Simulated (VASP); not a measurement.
A run of VASP 6.6.1 is set up as follows.

The input INCAR:

```
SYSTEM = TaW
PREC = Accurate
ENCUT = 500
EDIFF = 1E-6
ISMEAR = -1
SIGMA = 0.1
LREAL = .FALSE.
LASPH = .TRUE.
NELM = 120
ALGO = Normal
ISIF = 2
LWAVE = .FALSE.
LCHARG = .FALSE.
NBANDS = 20
GGA_COMPAT = .FALSE.
```

The input KPOINTS:

```
Automatic mesh
0
G
  9 9 6
  0 0 0
```

The input POSCAR:

```
TaW
1.0
    1.6141300000     -2.3070300000      0.0000000000
    1.6141300000      2.3070300000      0.0000000000
    0.0000000000      0.0000000000      4.5214000000
Ta W
1 1
Direct
    0.0000000000      0.0000000000      0.0000000000
    0.5000000000      0.5000000000      0.5000000000
```

Potentials or basis: VASP PAW LDA potentials, release 64 (Ta_pv, W_sv).

Run with:

```sh
$ cat potpaw_LDA.64/Ta_pv/POTCAR potpaw_LDA.64/W_sv/POTCAR > POTCAR
$ mpirun -np 1 vasp_std > vasp.out
```

Q: Estimate the pressure.

A: -8.8 GPa.

Q: What does it give for the band gap on the k mesh?

A: Zero (an odd number of electrons rules out a gap without spin polarisation).

Stress tensor (GPa, compression positive):
```
-8.43  0.00  0.00
 0.00 -9.07  0.00
 0.00  0.00 -8.92
```

Caveat: the cell stands under tension; spin-orbit coupling is left out, which moves the levels of the heavy elements.

Cost: the LDA single point behind this (2 atoms in its input) needed 62 s on one MPI rank of Intel Xeon 8259CL. The host was shared with other jobs, which can slow a run.
